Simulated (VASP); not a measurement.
Set up this calculation in VASP 6.6.1, as the native input.

```
Task                   : single point
Functional             : PBE
Potentials or basis    : VASP PAW PBE potentials, release 64 (Al)
Cutoff                 : 400 eV
k mesh                 : 10 × 10 × 10
Occupations            : gaussian, width 0.1 eV
Spin                   : no spin polarisation
Dipole correction      : no
Further INCAR settings : ALGO = Normal; EDIFF = 1e-06; NBANDS = 8
```

The structure of Al lies in POSCAR:

```
Al
1.0
    0.0000000000      3.0855970000      3.0855970000
    3.0855970000      0.0000000000      3.0855970000
    3.0855970000      3.0855970000      0.0000000000
Al
1
Direct
    0.7500000000      0.7500000000      0.7500000000
```

One way to write it, as run:

INCAR

```
PREC     = Accurate       # precision mode
ENCUT    = 400            # plane-wave cutoff, eV
EDIFF    = 1E-6           # SCF threshold, eV
ISMEAR   = 0              # smearing method
SIGMA    = 0.1            # smearing width, eV
LREAL    = F              # projectors in reciprocal space
LASPH    = T              # aspherical terms in the spheres
NELM     = 120            # most SCF steps
ALGO     = Normal         # electronic algorithm
ISIF     = 2              # what is computed and relaxed
LWAVE    = F              # write WAVECAR
LCHARG   = T              # write CHGCAR
GGA      = PE             # functional
LELF     = T              # ELF
LVHAR    = T            
NBANDS   = 8              # bands
GGA_COMPAT= F
```

KPOINTS

```
Automatic mesh
0
Gamma
  10 10 10
```

Potentials or basis: VASP PAW PBE potentials, release 64 (Al).

Run with:

```bash
$ cat potpaw_PBE.64/Al/POTCAR > POTCAR
$ mpirun -np 1 vasp_std > vasp.out
```

It gave:

```yaml
Pressure: -4.4 GPa
```

Wall time 9.3 s on 1 thread of Intel(R) Xeon(R) Platinum 8375C CPU @ 2.90GHz (Ice Lake) (shared host), peak memory 0.15 GiB.
